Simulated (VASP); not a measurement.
# Ba (Im-3m) in VASP: a series of runs, part 2 of 2

VASP 6.6.1. The steps go on from the part before.

## Step 3: Single point, BLYP, non-collinear spin, zero start, spin-orbit coupling

This run uses another cell than the first one, of 66.44 Å³/atom.

Contents of INCAR:

```
SYSTEM = Ba
PREC     = Accurate       ! precision mode
ENCUT    = 520            ! plane-wave cutoff, eV
EDIFF    = 1E-6           ! SCF threshold, eV
ISMEAR   = -1             ! smearing method
SIGMA    = 0.1            ! smearing width, eV
LREAL    = .False.        ! projectors in reciprocal space
LASPH    = .True.         ! aspherical terms in the spheres
NELM     = 150            ! most SCF steps
ALGO     = Normal         ! electronic algorithm
ISIF     = 2              ! what is computed and relaxed
LWAVE    = .False.        ! write WAVECAR
LCHARG   = .False.        ! write CHGCAR
LNONCOLLINEAR= .True.         ! non-collinear magnetism
MAGMOM   = 0 0 0          ! initial moments
LORBIT   = 11             ! projections on sites
LSORBIT  = .True.         ! spin-orbit coupling
GGA_COMPAT= .False.      
LORBMOM  = .True.       
GGA      = B5             ! functional
ALDAX    = 1.0          
AGGAX    = 1.0          
AGGAC    = 1.0          
ALDAC    = 0.0          
NBANDS   = 21             ! bands
```

Contents of KPOINTS:

```
Automatic mesh
0
Gamma
  9 9 9
  0 0 0
```

Contents of POSCAR:

```
Ba
1.0
   -2.5514374119      2.5514374119      2.5514374119
    2.5514374119     -2.5514374119      2.5514374119
    2.5514374119      2.5514374119     -2.5514374119
Ba
1
Direct
    0.0000000000      0.0000000000      0.0000000000
```

Potentials or basis: VASP PAW PBE potentials, release 64 (Ba_sv).

On the command line:

```sh
$ cat potpaw_PBE.64/Ba_sv/POTCAR > POTCAR
$ mpirun -np 1 vasp_ncl > vasp.out
```

Run time: 4.1 min. Hardware: 1 thread of Intel Xeon (Emerald Rapids), shared host; peak memory 0.4 GiB.

Results (log left out):

```yaml
Free_energy: -1.4635 eV
Pressure: 0.0 GPa
Net_moment: 0.00 μB per cell
Valence_electrons_inside_the_program's_atomic_spheres: Ba 7.89
```

Moments on the atoms (μB; x, y, z):
```
Ba  0.00 0.00 0.00
```

Caveat: the PAW data sets were made with another functional, which shifts forces and pressure a little.

## Step 4: Single point, BLYP

This run uses another cell than the first one, of 66.44 Å³/atom.

Contents of INCAR:

```
PREC     = Accurate       # precision mode
ENCUT    = 520            # plane-wave cutoff, eV
EDIFF    = 1E-6           # SCF threshold, eV
ISMEAR   = -1             # smearing method
SIGMA    = 0.1            # smearing width, eV
LREAL    = F              # projectors in reciprocal space
LASPH    = T              # aspherical terms in the spheres
NELM     = 60             # most SCF steps
ALGO     = Normal         # electronic algorithm
ISIF     = 2              # what is computed and relaxed
LWAVE    = F              # write WAVECAR
LCHARG   = F              # write CHGCAR
GGA      = B5             # functional
ALDAX    = 1.0          
AGGAX    = 1.0          
AGGAC    = 1.0          
ALDAC    = 0.0          
NBANDS   = 11             # bands
```

Contents of KPOINTS:

```
regular mesh
0
Gamma
  14 14 14
```

POSCAR is that of step 3.

Potentials or basis: VASP PAW PBE potentials, release 64 (Ba_sv).

On the command line:

```sh
$ cat potpaw_PBE.64/Ba_sv/POTCAR > POTCAR
$ mpirun -np 1 vasp_std > vasp.out
```

OUTCAR:

```text
PREC = Accurate
   ENCUT = 520
   EDIFF = 1E-6
   ISMEAR = -1
   LREAL = F
   LASPH = T
   NELM = 60
   ISIF = 2
   GGA = B5

 ion  position               nearest neighbor table
   1  0.000  0.000  0.000-

  LATTYP: Found a body centered cubic cell.
 ALAT       =     5.1028748238

  Lattice vectors:

 A1 = (  -2.5514374119,   2.5514374119,   2.5514374119)
 A2 = (   2.5514374119,  -2.5514374119,   2.5514374119)
 A3 = (   2.5514374119,   2.5514374119,  -2.5514374119)

Analysis of symmetry for initial positions (statically):
=====================================================================
 Subroutine PRICEL returns:
 Original cell was already a primitive cell.

 Routine SETGRP: Setting up the symmetry group for a
 body centered cubic supercell.

 Subroutine GETGRP returns: Found 48 space group operations
 (whereof 48 operations were pure point group operations)
 out of a pool of 48 trial point group operations.

The static configuration has the point symmetry O_h .

Analysis of symmetry for dynamics (positions and initial velocities):
[... 169 lines left out ...]
      2     -12.1188      2.00000
      3     -12.1188      2.00000
      4     -12.1188      2.00000
      5      -0.7004      2.00000
      6       3.5990      0.00000
      7       3.5990      0.00000
      8       3.5990      0.00000
      9       4.8804      0.00000
     10       4.8804      0.00000
     11       8.8546      0.00000
[... 309 lines left out ...]
 k-point    24 :       0.3571    0.2857    0.0000
  band No.  band energies     occupation
      1     -27.0457      2.00000
      2     -12.4132      2.00000
      3     -12.3543      2.00000
      4     -12.1669      2.00000
      5       1.9464      1.09045
      6       2.4445      0.01634
      7       2.5551      0.00543
      8       4.9975      0.00000
      9       5.2599      0.00000
     10       6.3599      0.00000
     11       7.7429      0.00000

 [... further k-points ...]

------------------------ aborting loop because EDIFF is reached ----------------------------------------

  FORCE on cell =-STRESS in cart. coord.  units (eV):
  Direction    XX          YY          ZZ          XY          YZ          ZX
  --------------------------------------------------------------------------------------
  -------------------------------------------------------------------------------------
  Total        0.0254300      0.0254300      0.0254300     -0.0000000     -0.0000000     -0.0000000
  in kB        0.6132554      0.6132554      0.6132554     -0.0000000     -0.0000000     -0.0000000
  external PRESSURE =       0.6132554 kB  Pullay stress =       0.0000000 kB

 VOLUME and BASIS-vectors are now :
 -----------------------------------------------------------------------------
  energy-cutoff  :      520.00
  volume of cell :       66.44
      direct lattice vectors                 reciprocal lattice vectors
    -2.551437412  2.551437412  2.551437412     0.000000000  0.195967966  0.195967966
     2.551437412 -2.551437412  2.551437412     0.195967966  0.000000000  0.195967966
     2.551437412  2.551437412 -2.551437412     0.195967966  0.195967966  0.000000000

 POSITION                                       TOTAL-FORCE (eV/Angst)
 -----------------------------------------------------------------------------------
      0.00000      0.00000      0.00000         0.000000      0.000000     -0.000000
 -----------------------------------------------------------------------------------
    total drift:                               -0.000000      0.000000      0.000000

  FREE ENERGIE OF THE ION-ELECTRON SYSTEM (eV)
  ---------------------------------------------------
  free  energy   TOTEN  =        -1.2656775155 eV

  energy  without entropy=       -1.2191185788  energy(sigma->0) =       -1.24239805
```

Wall time 98 s (1 thread of Intel Xeon Platinum 8259CL at 2.50GHz (Skylake/Cascade Lake), shared host); peak memory 0.24 GiB.

Results:

- Free energy: -1.2657 eV
- Pressure: 0.1 GPa
- Band gap on the k mesh: zero (bands 5 and 6 overlap by 0.90 eV)

Caveat: the PAW data sets were made with another functional, which shifts forces and pressure a little; spin-orbit coupling is left out, which moves the levels of the heavy elements.

## Step 5: Single point, BLYP (74.41 Å³/atom)

This run uses another cell than the first one, of 74.41 Å³/atom.

Contents of INCAR:

```
SYSTEM = Ba
PREC = Accurate
ENCUT = 520
EDIFF = 1E-6
ISMEAR = -1
SIGMA = 0.1
LREAL = .False.
LASPH = .True.
NELM = 100
ALGO = Normal
ISIF = 2
LWAVE = .False.
LCHARG = .False.
GGA = B5
ALDAX = 1.0
AGGAX = 1.0
AGGAC = 1.0
ALDAC = 0.0
NBANDS = 11
```

Contents of KPOINTS:

```
regular mesh
0
Gamma
  14 14 14
  0 0 0
```

Contents of POSCAR:

```
Ba
1.0
   -2.6496647425      2.6496647425      2.6496647425
    2.6496647425     -2.6496647425      2.6496647425
    2.6496647425      2.6496647425     -2.6496647425
Ba
1
Direct
    0.0000000000      0.0000000000      0.0000000000
```

On the command line:

```sh
$ cat potpaw_PBE.64/Ba_sv/POTCAR > POTCAR
$ mpirun -np 1 vasp_std > vasp.out
```

Wall time 38 s (1 thread of Intel Xeon 8481C, shared host); peak memory 0.26 GiB.

Results (log left out):

```yaml
Free_energy: -1.2475 eV
Pressure: -0.7 GPa
Band_gap_on_the_k_mesh: zero (bands 5 and 6 overlap by 0.70 eV)
```

Levels at points of the mesh, in eV from the Fermi level:
| k point | band 2 | band 3 | band 4 | band 5 | band 6 | band 7 | band 8 | band 9 |
| --- | --- | --- | --- | --- | --- | --- | --- | --- |
| (0.00, 0.00, 0.00) | -14.33 | -14.33 | -14.33 | -2.60 | 1.49 | 1.49 | 1.49 | 2.64 |
| (0.50, 0.00, 0.00) | -14.59 | -14.41 | -14.33 | -0.82 | 0.60 | 0.96 | 2.56 | 3.03 |
| (0.50, 0.50, 0.50) | -14.51 | -14.51 | -14.51 | -0.39 | -0.39 | 3.72 | 3.72 | 3.72 |

Caveat: the PAW data sets were made with another functional, which shifts forces and pressure a little; spin-orbit coupling is left out, which moves the levels of the heavy elements.

## Step 6: Single point, BLYP (58.47 Å³/atom)

This run uses another cell than the first one, of 58.47 Å³/atom.

Contents of INCAR:

```
SYSTEM = Ba
AGGAC = 1.0
AGGAX = 1.0
ALDAC = 0.0
ALDAX = 1.0
ALGO = Normal
EDIFF = 1E-6
ENCUT = 520
GGA = B5
ISIF = 2
ISMEAR = -1
LASPH = .True.
LCHARG = .True.
LELF = .True.
LREAL = .False.
LVHAR = .True.
LWAVE = .False.
NBANDS = 11
NELM = 100
PREC = Accurate
SIGMA = 0.1
```

Contents of KPOINTS:

```
k-points
0
Gamma
  14 14 14
  0 0 0
```

Contents of POSCAR:

```
Ba
1.0
   -2.4450015759      2.4450015759      2.4450015759
    2.4450015759     -2.4450015759      2.4450015759
    2.4450015759      2.4450015759     -2.4450015759
Ba
1
Direct
    0.0000000000      0.0000000000      0.0000000000
```

Potentials or basis: VASP PAW PBE potentials, release 64 (Ba_sv).

On the command line:

```sh
$ cat potpaw_PBE.64/Ba_sv/POTCAR > POTCAR
$ mpirun -np 1 vasp_std > vasp.out
```

Run time: 75 s. Hardware: 1 thread of Intel Xeon 8481C, shared host; peak memory 0.21 GiB.

Results (log left out):

```yaml
Free_energy: -1.2319 eV
Pressure: 1.4 GPa
Band_gap_on_the_k_mesh: zero (bands 5 and 6 overlap by 1.21 eV)
```

Levels at points of the mesh, in eV from the Fermi level:
```
           k point  band 3  band 4  band 5  band 6  band 7  band 8
(0.00, 0.00, 0.00)  -13.81  -13.81   -2.72    1.79    1.79    1.79
(0.50, 0.00, 0.00)  -13.99  -13.81   -0.95    0.60    1.63    3.25
(0.50, 0.50, 0.50)  -14.20  -14.20   -0.70   -0.70    4.86    4.86
```

Caveat: the PAW data sets were made with another functional, which shifts forces and pressure a little; spin-orbit coupling is left out, which moves the levels of the heavy elements.

## Step 7: Overview

```tsv
spin	cell	k mesh	gap on the mesh (eV)	pressure (GPa)
off	a = 4.359 Å, angles 109.5°, 1 atom	14 × 14 × 14	none	0.4
non-collinear, zero start, SOC	a = 4.419 Å, angles 109.5°, 1 atom	9 × 9 × 9	-	0.0
off	a = 4.419 Å, angles 109.5°, 1 atom	14 × 14 × 14	none	0.1
off	a = 4.589 Å, angles 109.5°, 1 atom	14 × 14 × 14	none	-0.7
off	a = 4.235 Å, angles 109.5°, 1 atom	14 × 14 × 14	none	1.4
```

Alike in all rows: task single point; level BLYP; potentials or basis VASP PAW PBE potentials, release 64 (Ba_sv); cutoff (eV) 520; smearing fermi-dirac 0.1 eV.

Caveats: the PAW data sets were made with another functional, which shifts forces and pressure a little; spin-orbit coupling is left out, which moves the levels of the heavy elements (at least some runs).

Absolute energies hang on the potentials; compare differences alone.
